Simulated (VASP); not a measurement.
Crystal: HfO2.

```
Hf O
1.0
     0.00000    2.52918    2.52918
     2.52918    0.00000    2.52918
     2.52918    2.52918    0.00000
Hf O
1 2
Direct
  0.00000 0.00000 0.00000
  0.25000 0.25000 0.25000
  0.75000 0.75000 0.75000
```

Program: VASP 6.6.1. Alike in all runs: task single point; no spin polarisation; cell as given.

Task: Order these runs on this cell by their band gap on the k mesh, lowest first.
A. level PBE; potentials or basis VASP PAW PBE potentials, release 64 (Hf_pv, O); k mesh 4 × 4 × 4; cutoff (eV) 600; smearing gaussian 0.01 eV
B. level LDA; potentials or basis VASP PAW LDA potentials, release 64 (Hf_pv, O); k mesh 6 × 6 × 6; cutoff (eV) 600; smearing gaussian 0.01 eV
C. level PBE-based screened hybrid with 30 % exact exchange; potentials or basis VASP PAW PBE potentials, release 64 (Hf_pv, O); k mesh 4 × 4 × 4; cutoff (eV) 520; smearing gaussian 0.01 eV; grid for exact exchange (PRECFOCK) Normal; share of exact exchange 0.3; screening parameter 0.3 1/Å
D. level r2SCAN; potentials or basis VASP PAW PBE potentials, release 64 (Hf_pv, O); k mesh 2 × 2 × 2; cutoff (eV) 660; smearing gaussian 0.01 eV
E. level r2SCAN; potentials or basis VASP PAW PBE potentials, release 64 (Hf_pv, O); k mesh 6 × 6 × 6; cutoff (eV) 660; smearing gaussian 0.001 eV

Result: B (3.61 eV), A (3.82 eV), D (4.14 eV), E (4.32 eV), C (5.37 eV).

Caveats: some runs use coarse meshes; spin-orbit coupling is left out, which moves the levels of the heavy elements; the cell stands under tension (at least some runs).

A k mesh can miss the band edges.

Time and hardware: 5 timed runs behind this (inputs of 3 atoms) took 12 s to 7.2 min of wall time each (median 17 s), on one MPI rank of Intel Xeon (Emerald Rapids) or Intel Xeon 8481C. Of these: PBE single point, 12 s; LDA single point, 14 s; r2SCAN single point (2 runs), 17 to 28 s each. Launch command: `mpirun -np 1 vasp_std > vasp.out`. This isn't a like-for-like benchmark. The hosts were shared, so the times are rough.
